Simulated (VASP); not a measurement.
HfOs3, 4 atoms in the cell. It takes space group Pm-3m (No. 221, cubic). Conventional cell: a = 4.850 Å, b = 4.850 Å, c = 4.850 Å, α = 90.00°, β = 90.00°, γ = 90.00°. Within 3.2 Å of Hf (site symmetry m-3m) lie 6 Os at 2.42 Å. Within 3.2 Å of Os (site symmetry 4/mmm) lie 2 Hf at 2.42 Å. 

| Property | Result |
| --- | --- |
| Program | VASP 6.6.1 |
| Task | relaxation of cell and atoms |
| Functional | PBE |
| Potentials or basis | VASP PAW PBE potentials, release 64 (Hf_pv, Os) |
| Cutoff | 600 eV |
| k mesh | 5 × 5 × 5 |
| Occupations | fermi-dirac, width 0.1 eV |
| Spin | no spin polarisation |
| Dipole correction | no |
| Further INCAR settings | ALGO = Normal; EDIFF = 1e-07; IBRION = 2; EDIFFG = -0.03; NSW = 80; ISIF = 3 |

Potentials or basis: VASP PAW PBE potentials, release 64 (Hf_pv, Os).

Launch:

```sh
$ cat potpaw_PBE.64/Hf_pv/POTCAR potpaw_PBE.64/Os/POTCAR > POTCAR
$ mpirun -np 1 vasp_std > vasp.out
```

Hardware: 1 thread of Intel Xeon 8481C (shared host).

Q: How long does it take, and how much memory?

A: Wall time 83 s on 1 thread of Intel Xeon 8481C, with other jobs on the host, peak memory 0.26 GiB. Counts: scf iterations 33, k points 10, ion steps 3.
